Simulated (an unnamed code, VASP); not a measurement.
**GaBiP4: VASP beside the unnamed code**

```
Ga Bi P
1.0
     0.00000    4.02059    4.02059
     4.02059    0.00000    4.02059
     4.02059    4.02059    0.00000
Ga Bi P
1 1 4
Direct
  0.25000 0.25000 0.25000
  0.00000 0.00000 0.00000
  0.60082 0.19754 0.60082
  0.60082 0.60082 0.19754
  0.60082 0.60082 0.60082
  0.19754 0.60082 0.60082
```

Alike in both runs: functional PBE; k mesh 8 × 8 × 8; occupations gaussian, width 0.1 eV; no spin polarisation.

The unnamed code relaxed the structure, and its values are those at the end. VASP's run is a single point on that final structure, the one shown.

```csv
,VASP,unnamed code
version,VASP 6.6.1,unnamed code
potentials or method,"VASP PAW PBE potentials, release 64 (Ga_d, Bi_d, P)","scalar-relativistic, plane waves, PAW"
plane-wave cutoff (eV),520,420
valence electrons in the cell,48,48
```

The unnamed code gave:

| Quantity | Value |
| --- | --- |
| gap on the k mesh at the Fermi level (eV) | none |
| pressure (GPa) | 0.0 |
| rms of the force components (eV/Å) | 0.001 |

**Question.** Estimate VASP's values.

**Answer.** gap on the k mesh at the Fermi level (eV): none; pressure (GPa): -0.2; rms of the force components (eV/Å): 0.042.

A gap of «none» marks a metal or a gap that the smearing closes. With one functional, cell and mesh, what is left measures potentials, basis and numerics.

Spin-orbit coupling is off throughout.

Run times:

- unnamed code: 128 s of wall time on 1 thread of an Arm Neoverse V2, started by `dft run input.yaml --threads 1 --pin off --max-ram 2560MiB --backend cpu --events-out ev --progress --plain --runs-dir out`.

Each run was timed once on a host shared with other jobs, which can slow it. The unnamed code's time covers its whole relaxation, of 14 steps. The unnamed code was a development build.
